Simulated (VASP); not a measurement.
Wanted: the native input for a VASP 6.6.1 run.

```yaml
Task: single point
Functional: PBE
Dispersion: D3(BJ)
Potentials_or_basis: VASP PAW PBE potentials, release 64 (C, Sn_d, H)
Cutoff: 520 eV
k_mesh: 12 × 12 × 1
Occupations: gaussian, width 0.05 eV
Spin: no spin polarisation
Dipole_correction: yes
Further_INCAR_settings: ALGO = Normal; EDIFF = 1e-06; NBANDS = 18; NELMDL = -8
```

The structure of SnH2C lies in POSCAR:

```
SnH2C
1.0
    3.5893130970      0.0000000000      0.0000000000
   -1.7946565485      3.1084363242      0.0000000000
    0.0000000000      0.0000000000     23.4866667548
C Sn H
1 1 2
Direct
    0.3333333333      0.6666666667      0.5276726849
    0.6666666667      0.3333333333      0.4991585165
    0.3333333333      0.6666666667      0.5745214303
    0.6666666667      0.3333333333      0.4254710990
```

One way to write it, as run:

INCAR

```
ALGO = Normal
DIPOL = 0.5 0.5 0.507
EDIFF = 1E-6
ENCUT = 520
GGA = PE
GGA_COMPAT = False
IDIPOL = 3
ISIF = 2
ISMEAR = 0
IVDW = 12
LASPH = True
LCHARG = False
LDIPOL = True
LREAL = False
LWAVE = False
NBANDS = 18
NELM = 120
NELMDL = -8
PREC = Accurate
SIGMA = 0.05
```

KPOINTS

```
k-points
0
Gamma
  12 12 1
```

Potentials or basis: VASP PAW PBE potentials, release 64 (C, Sn_d, H).

The run is started by

```bash
$ cat potpaw_PBE.64/C/POTCAR potpaw_PBE.64/Sn_d/POTCAR potpaw_PBE.64/H/POTCAR > POTCAR
$ mpirun -np 1 vasp_std > vasp.out
```

It gave:

| Item | Value |
| --- | --- |
| Largest force | 0.049 eV/Å |
| Band gap on the k mesh | 2.22 eV |
| Dispersion energy per atom | -0.081 eV |

Caveat: spin-orbit coupling is left out, which moves the levels of the heavy elements.

Run time: 2.3 min on 1 thread of Intel(R) Xeon(R) Processor (Emerald Rapids), on a shared host, peak memory 0.42 GiB.
